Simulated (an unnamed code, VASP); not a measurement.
**Mn in VASP and in the unnamed code**

```xyz
2
Lattice="0.0000 2.3839 2.3839 2.3839 0.0000 2.3839 2.3839 2.3839 0.0000" Properties=species:S:1:pos:R:3 pbc="T T T"
Mn    0.5960    0.5960    0.5960
Mn    4.1718    4.1718    4.1718
```

Alike in both runs: task single point; functional PBEsol; k mesh 12 × 12 × 12; occupations fermi-dirac, width 0.05 eV; collinear spin.

```csv
,VASP,unnamed code
version,VASP 6.6.1,unnamed code
potentials or method,"VASP PAW PBE potentials, release 64 (Mn_pv)","plane waves (420 eV) with PAW, scalar-relativistic"
plane-wave cutoff (eV),520,420
valence electrons in the cell,26,30
```

VASP gave:

```
pressure (GPa)                                                : 16.7
net moment per atom (μB)                                      : 0.00
size of the moment on the site where the two differ most (μB) : 0.74
```

Q: Estimate the unnamed code's values.

A: Pressure (GPa): 15.5; net moment per atom (μB): 0.00; size of the moment on the site where the two differ most (μB): 0.65.

VASP's potentials were made for PBE, not for PBEsol, and the unnamed code warns of the same on its side. Site moments also hang on the region over which each program counts them. VASP's potentials hold 26 valence electrons a cell and the unnamed code's 30, so a difference there can come from the potentials and not from the codes.
